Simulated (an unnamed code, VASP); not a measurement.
B2C: VASP beside the unnamed code

```xyz
12
Lattice="-2.7569 0.0018 0.0068 0.0027 -5.5451 -0.0024 1.0093 1.7722 5.9976" Properties=species:S:1:pos:R:3 pbc="T T T"
B     0.6445    0.3978    5.2083
B     0.6824   -2.4017    5.1461
B    -0.8469   -0.5261    3.8985
B    -0.8720   -4.1165    3.7029
B    -2.4274   -1.3694    0.8558
B    -2.3893   -4.1688    0.7936
B    -0.8730    0.3454    2.2993
B    -0.8980   -3.2450    2.1035
C     0.4958   -3.7621    4.4675
C     0.5269   -1.0245    4.4599
C    -2.2409   -0.0089    1.5345
C    -2.2718   -2.7466    1.5421
```

Change from the starting cell: cell x1, atoms moved at random (sigma 0.1 Å) and cell strained at random (1.5 %), then relaxed without symmetry.

Alike in both runs: functional PBE; k mesh 8 × 4 × 4; occupations gaussian, width 0.2 eV; no spin polarisation.

The unnamed code relaxed the structure, and its values are those at the end. VASP's run is a single point on that final structure, the one shown.

|  | VASP | unnamed code |
| --- | --- | --- |
| version | VASP 6.6.1 | unnamed code |
| potentials or method | VASP PAW PBE potentials, release 64 (B, C) | scalar-relativistic, plane waves, PAW |
| plane-wave cutoff (eV) | 520 | 420 |
| valence electrons in the cell | 40 | 40 |

The unnamed code gave:

| Item | Value |
| --- | --- |
| gap on the k mesh at the Fermi level (eV) | none |
| pressure (GPa) | 0.0 |
| rms of the force components (eV/Å) | 0.003 |

Question: Which values does VASP return?

Answer: gap on the k mesh at the Fermi level (eV): none; pressure (GPa): 0.2; rms of the force components (eV/Å): 0.007.

A gap of «none» marks a metal or a gap that the smearing closes.

Run times:

|  | VASP | unnamed code |
| --- | --- | --- |
| wall time | not given | 137 s |
| run on | 1 core | 1 thread |
| processor | AMD EPYC 7R43 (Zen 3) | Intel Xeon at 2.7 GHz |
| launch command | `mpirun -np 1 vasp_std > vasp.out` | `dft run input.yaml --threads 1 --pin off --max-ram 2560MiB --backend cpu --events-out ev --progress --plain --runs-dir out` |

Each time is that of a single run on a shared host, so it is rough. The unnamed code's time covers its whole relaxation, of 9 steps. The unnamed code was a development build.
